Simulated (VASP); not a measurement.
# CdS (P6_3mc) in VASP: settings compared

CdS is run at these levels: PBE, r2SCAN+D3(BJ), r2SCAN+D4, r2SCAN; tasks: single point, relaxation of cell and atoms.

Program: VASP 6.6.1. These are calculated values, not measurements. Logs are shortened: lines on timing, memory, paths and dates and some standing lists are left out, and cuts for length are marked.

## 1. The cell of the first run

The structure is hexagonal, space group P6_3mc (No. 186). The conventional cell has a = 4.150 Å, b = 4.150 Å, c = 6.737 Å, α = 90.00°, β = 90.00°, γ = 120.00°. Cd (site symmetry 3m) has 4 S at 2.53 to 2.54 Å within 3.3 Å. S (site symmetry 3m) has 4 Cd at 2.53 to 2.54 Å within 3.3 Å.

## 2. Single point, PBE

INCAR reads:

```
PREC     = Accurate       # precision mode
ENCUT    = 500            # plane-wave cutoff, eV
EDIFF    = 1E-6           # SCF threshold, eV
ISMEAR   = 0              # smearing method
SIGMA    = 0.01           # smearing width, eV
LREAL    = False          # projectors in reciprocal space
LASPH    = True           # aspherical terms in the spheres
NELM     = 120            # most SCF steps
ALGO     = Normal         # electronic algorithm
ISIF     = 2              # what is computed and relaxed
LWAVE    = False          # write WAVECAR
LCHARG   = True           # write CHGCAR
GGA      = PE             # functional
LELF     = True           # ELF
LVHAR    = True         
NBANDS   = 26             # bands
GGA_COMPAT= False
```

KPOINTS reads:

```
Automatic mesh
0
Gamma
  6 6 2
```

POSCAR reads:

```
CdS
1.0
    4.1500000000      0.0000000000      0.0000000000
   -2.0750000000      3.5940054257      0.0000000000
    0.0000000000      0.0000000000      6.7370000000
Cd S
2 2
Direct
    0.6666666667      0.3333333333      0.5000000000
    0.3333333333      0.6666666667      0.0000000000
    0.6666666667      0.3333333333      0.8750000000
    0.3333333333      0.6666666667      0.3750000000
```

Potentials or basis: VASP PAW PBE potentials, release 64 (Cd, S).

Command:

```console
cat potpaw_PBE.64/Cd/POTCAR potpaw_PBE.64/S/POTCAR > POTCAR
mpirun -np 1 vasp_std > vasp.out
```

OUTCAR:

```text
PREC = Accurate
   ENCUT = 500
   EDIFF = 1E-6
   ISMEAR = 0
   LREAL = False
   LASPH = True
   NELM = 120
   ISIF = 2
   GGA = PE

 ion  position               nearest neighbor table
   1  0.667  0.333  0.500-   3 2.53   4 2.54   4 2.54   4 2.54
   2  0.333  0.667  0.000-   4 2.53   3 2.54   3 2.54   3 2.54
   3  0.667  0.333  0.875-   1 2.53   2 2.54   2 2.54   2 2.54
   4  0.333  0.667  0.375-   2 2.53   1 2.54   1 2.54   1 2.54

  LATTYP: Found a hexagonal cell.
 ALAT       =     4.1500000000
 C/A-ratio  =     1.6233734940

  Lattice vectors:

 A1 = (   4.1500000000,   0.0000000000,   0.0000000000)
 A2 = (  -2.0750000000,   3.5940054257,   0.0000000000)
 A3 = (   0.0000000000,   0.0000000000,   6.7370000000)

Analysis of symmetry for initial positions (statically):
=====================================================================
 Subroutine PRICEL returns:
 Original cell was already a primitive cell.

 Routine SETGRP: Setting up the symmetry group for a
 hexagonal supercell.

 Subroutine GETGRP returns: Found 12 space group operations
 (whereof  6 operations were pure point group operations)
 out of a pool of 24 trial point group operations.

The static configuration has the point symmetry C_3v.
 The point group associated with its full space group is C_6v.

Analysis of symmetry for dynamics (positions and initial velocities):
=====================================================================
 Subroutine PRICEL returns:
 Original cell was already a primitive cell.

 Routine SETGRP: Setting up the symmetry group for a
 hexagonal supercell.

 Subroutine GETGRP returns: Found 12 space group operations
 (whereof  6 operations were pure point group operations)
 out of a pool of 24 trial point group operations.

The dynamic configuration has the point symmetry C_3v.
 The point group associated with its full space group is C_6v.

 Subroutine INISYM returns: Found 12 space group operations
 (whereof  6 operations are pure point group operations),
 and found     1 'primitive' translations

----------------------------------------------------------------------------------------

                                     Primitive cell

  volume of cell :     100.4832

  direct lattice vectors                    reciprocal lattice vectors
     4.150000000  0.000000000  0.000000000     0.240963855  0.139120547  0.000000000
    -2.075000000  3.594005426  0.000000000     0.000000000  0.278241094  0.000000000
     0.000000000  0.000000000  6.737000000     0.000000000  0.000000000  0.148434021

  length of vectors
     4.150000000  4.150000000  6.737000000     0.278241094  0.278241094  0.148434021

  position of ions in fractional coordinates (direct lattice)
     0.666666667  0.333333333  0.500000000
     0.333333333  0.666666667  0.000000000
     0.666666667  0.333333333  0.875000000
     0.333333333  0.666666667  0.375000000

  ion indices of the primitive-cell ions
   primitive index   ion index
                 1           1
                 2           2
                 3           3
                 4           4

----------------------------------------------------------------------------------------

 KPOINTS: Automatic mesh

Automatic generation of k-mesh.
 Grid dimensions read from file:
 generate k-points for:    6    6    2

 Generating k-lattice:

  Cartesian coordinates                     Fractional coordinates (reciprocal lattice)
     0.040160643  0.023186758  0.000000000     0.166666667  0.000000000  0.000000000
     0.000000000  0.046373516  0.000000000     0.000000000  0.166666667  0.000000000
     0.000000000  0.000000000  0.074217011     0.000000000  0.000000000  0.500000000

  Length of vectors
     0.046373516  0.046373516  0.074217011

  Shift w.r.t. Gamma in fractional coordinates (k-lattice)
     0.000000000  0.000000000  0.000000000

 Subroutine IBZKPT returns following result:
 ===========================================

 Found     14 irreducible k-points:

 Following reciprocal coordinates:
            Coordinates               Weight
  0.000000  0.000000  0.000000      1.000000
  0.166667 -0.000000  0.000000      6.000000
  0.333333  0.000000  0.000000      6.000000
  0.500000 -0.000000  0.000000      3.000000
  0.166667  0.166667  0.000000      6.000000
  0.333333  0.166667  0.000000     12.000000
  0.333333  0.333333  0.000000      2.000000
  0.000000  0.000000  0.500000      1.000000
  0.166667 -0.000000  0.500000      6.000000
  0.333333  0.000000  0.500000      6.000000
  0.500000 -0.000000  0.500000      3.000000
  0.166667  0.166667  0.500000      6.000000
  0.333333  0.166667  0.500000     12.000000
  0.333333  0.333333  0.500000      2.000000
   k-points           NKPTS =     14   k-points in BZ     NKDIM =     14   number of bands    NBANDS=     26
   number of dos      NEDOS =    301   number of ions     NIONS =      4
   total plane-waves  NPLWV =  45000
   dimension x,y,z NGX =    30 NGY =   30 NGZ =   50
   dimension x,y,z NGXF=    60 NGYF=   60 NGZF=  100
   ions per type =               2   2
   NGX,Y,Z   is equivalent  to a cutoff of  12.02, 12.02, 12.34 a.u.
   NGXF,Y,Z  is equivalent  to a cutoff of  24.04, 24.04, 24.68 a.u.
 SYSTEM =  unknown system
   PREC   = accura    normal or accurate (medium, high low for compatibility)
   ISTART =      0    job   : 0-new  1-cont  2-samecut
   ICHARG =      2    charge: 1-file 2-atom 10-const
   ISPIN  =      1    spin polarized calculation?
   LNONCOLLINEAR =      F non collinear calculations
   LSORBIT =      F    spin-orbit coupling
   LASPH  =      T    aspherical Exc in radial PAW
   ENCUT  =  500.0 eV  36.75 Ry    6.06 a.u.   7.57  7.57 12.28*2*pi/ulx,y,z
   NELM   =    120;   NELMIN=  2; NELMDL= -5     # of ELM steps
   EDIFF  = 0.1E-05   stopping-criterion for ELM
   LREAL  =      F    real-space projection
   EDIFFG = 0.1E-04   stopping-criterion for IOM
   NSW    =      0    number of steps for IOM
   IBRION =     -1    ionic relax: 0-MD 1-quasi-New 2-CG
   NFREE  =      0    steps in history (QN), initial steepest desc. (CG)
   ISIF   =      2    stress and relaxation
   ISYM   =      2    0-nonsym 1-usesym 2-fastsym
   POTIM  = 0.5000    time-step for ionic-motion
   TEBEG  =    0.0;   TEEND  =   0.0 temperature during run
   PSTRESS=    0.0 pullay stress
   NELECT =      36.0000    total number of electrons
   NUPDOWN=      -1.0000    fix difference up-down
   EMIN   =  10.00;   EMAX   =-10.00  energy-range for DOS
   EFERMI =   0.00;   METHOD = LEGACY
   ISMEAR =     0;   SIGMA  =   0.01  broadening in eV -4-tet -1-fermi 0-gaus
   EFERMI_NEDOS =   21; number of points for ismear=-14 and -15
   IALGO  =     38    algorithm
   IMIX   =      4    mixing-type and parameters
     AMIX     =   0.40;   BMIX     =  1.00
     AMIX_MAG =   1.60;   BMIX_MAG =  1.00
  volume/ion in A,a.u.               =      25.12       169.52
  Fermi-wavevector in a.u.,A,eV,Ry     =   1.162727  2.197236 18.394190  1.351935
  Thomas-Fermi vector in A             =   2.299285
   LORBIT       =      0    0 simple, 1 ext, 2 COOP (PROOUT), +10 PAW based schemes
   GGA     = PE    functional components
   LHFCALC =     F    Hartree Fock is set to
   AEXX    =    0.0000 exact exchange contribution
   IVDW    =     0    specifies the selected vdW correction
   LEPSILON=     F    determine dielectric tensor
   LRPA    =     F    only Hartree local field effects (RPA)
 non-spin polarized calculation
 Gauss-broadening in eV      SIGMA  =   0.01
  energy-cutoff  :      500.00
  volume of cell :      100.48
 maximum number of plane-waves:      2563
   NGX = 15   NGY = 15   NGZ = 25

 number of electron      35.9999973 magnetization

 Free energy of the ion-electron system (eV)
  ---------------------------------------------------
  ext. energy  EPLUGINS =         0.00000000
  ---------------------------------------------------
  free energy    TOTEN  =       -12.26464282 eV

  energy without entropy =      -12.26464282  energy(sigma->0) =      -12.26464282

 E-fermi :   1.2985     XC(G=0):  -9.0849

 val. band max:        1.2056537541   @ k =   0.0000   0.0000   0.0000
 cond. band min:       2.4046489647   @ k =   0.0000   0.0000   0.0000
 fundamental gap:      1.1989952107
 Fermi energy:         1.2984736236

 k-point     1 :       0.0000    0.0000    0.0000
  band No.  band energies     occupation
      1     -11.0905      2.00000
      2     -10.6658      2.00000
      3      -6.4676      2.00000
      4      -6.4462      2.00000
      5      -6.4462      2.00000
      6      -6.3608      2.00000
[... 18 lines left out ...]
     25       8.7927      0.00000
     26       8.9088      0.00000

 k-point     2 :       0.1667   -0.0000    0.0000
  band No.  band energies     occupation
      1     -10.9984      2.00000
      2     -10.6271      2.00000
      3      -6.4342      2.00000
      4      -6.4109      2.00000
      5      -6.3776      2.00000
      6      -6.3157      2.00000
[... 18 lines left out ...]
     25       8.7538      0.00000
     26       9.3604      0.00000

 k-point     3 :       0.3333    0.0000    0.0000
  band No.  band energies     occupation
      1     -10.7992      2.00000
      2     -10.5627      2.00000
      3      -6.3794      2.00000
      4      -6.3579      2.00000
      5      -6.2418      2.00000
      6      -6.2045      2.00000
[... 18 lines left out ...]
     25       9.5411      0.00000
     26      10.0305      0.00000

 k-point     4 :       0.5000   -0.0000    0.0000
  band No.  band energies     occupation
      1     -10.6813      2.00000
      2     -10.5484      2.00000
      3      -6.3630      2.00000
      4      -6.3421      2.00000
      5      -6.1650      2.00000
      6      -6.1554      2.00000
[... 18 lines left out ...]
     25       9.5937      0.00000
     26      11.3431      0.00000
[... 206 lines left out ...]
      1     -10.7056      2.00000
      2     -10.7056      2.00000
      3      -6.3307      2.00000
      4      -6.3307      2.00000
      5      -6.3017      2.00000
      6      -6.3017      2.00000
[... 18 lines left out ...]
     25       9.1940      0.00000
     26       9.1940      0.00000

 k-point    13 :       0.3333    0.1667    0.5000
  band No.  band energies     occupation
      1     -10.6054      2.00000
      2     -10.6054      2.00000
      3      -6.3073      2.00000
      4      -6.3073      2.00000
      5      -6.2545      2.00000
      6      -6.2545      2.00000
[... 18 lines left out ...]
     25       9.6704      0.00000
     26       9.6704      0.00000

 k-point    14 :       0.3333    0.3333    0.5000
  band No.  band energies     occupation
      1     -10.5732      2.00000
      2     -10.5732      2.00000
      3      -6.2780      2.00000
      4      -6.2780      2.00000
      5      -6.2550      2.00000
      6      -6.2550      2.00000
[... 18 lines left out ...]
     25      10.5392      0.00000
     26      10.5392      0.00000

------------------------ aborting loop because EDIFF is reached ----------------------------------------

  FORCE on cell =-STRESS in cart. coord.  units (eV):
  Direction    XX          YY          ZZ          XY          YZ          ZX
  --------------------------------------------------------------------------------------
  -------------------------------------------------------------------------------------
  Total        1.3625444      1.3625444      1.7534339      0.0000000      0.0000000      0.0000000
  in kB       21.7254042     21.7254042     27.9580325      0.0000000      0.0000000      0.0000000
  external PRESSURE =      23.8029469 kB  Pullay stress =       0.0000000 kB

 VOLUME and BASIS-vectors are now :
 -----------------------------------------------------------------------------
  energy-cutoff  :      500.00
  volume of cell :      100.48
      direct lattice vectors                 reciprocal lattice vectors
     4.150000000  0.000000000  0.000000000     0.240963855  0.139120547  0.000000000
    -2.075000000  3.594005426  0.000000000     0.000000000  0.278241094  0.000000000
     0.000000000  0.000000000  6.737000000     0.000000000  0.000000000  0.148434021

 POSITION                                       TOTAL-FORCE (eV/Angst)
 -----------------------------------------------------------------------------------
      2.07500      1.19800      3.36850        -0.000000      0.000000     -0.067206
     -0.00000      2.39600      0.00000        -0.000000     -0.000000     -0.067206
      2.07500      1.19800      5.89487        -0.000000     -0.000000      0.067206
     -0.00000      2.39600      2.52637         0.000000     -0.000000      0.067206
 -----------------------------------------------------------------------------------
    total drift:                               -0.000000     -0.000000     -0.000706

  FREE ENERGIE OF THE ION-ELECTRON SYSTEM (eV)
  ---------------------------------------------------
  free  energy   TOTEN  =       -12.2646428241 eV

  energy  without entropy=      -12.2646428241  energy(sigma->0) =      -12.26464282
```

It took 42 s on 1 thread of Intel Xeon (Emerald Rapids), shared host; peak memory 0.2 GiB.

What came out:

```yaml
Free_energy: -12.2646 eV
Pressure: 2.4 GPa
Largest_force: 0.067 eV/Å
Band_gap_on_the_k_mesh: 1.20 eV
```

Forces on the atoms (eV/Å):
```
Cd   0.000  0.000 -0.067
Cd   0.000  0.000 -0.067
S    0.000  0.000  0.067
S    0.000  0.000  0.067
```

Levels at points of the mesh, in eV from the valence-band top:
```
           k point  band 16  band 17  band 18  band 19  band 20  band 21
(0.00, 0.00, 0.00)    -0.04     0.00     0.00     1.20     2.79     6.47
(0.50, 0.00, 0.00)    -1.85    -1.28    -0.73     3.71     3.88     5.11
(0.00, 0.00, 0.50)    -0.39    -0.39    -0.39     2.85     2.85     6.20
(0.50, 0.00, 0.50)    -1.32    -1.31    -1.31     3.48     3.48     5.39
```

Caveat: the k points lie up to 0.47 Å⁻¹ apart.

[end of part 1 of 2]
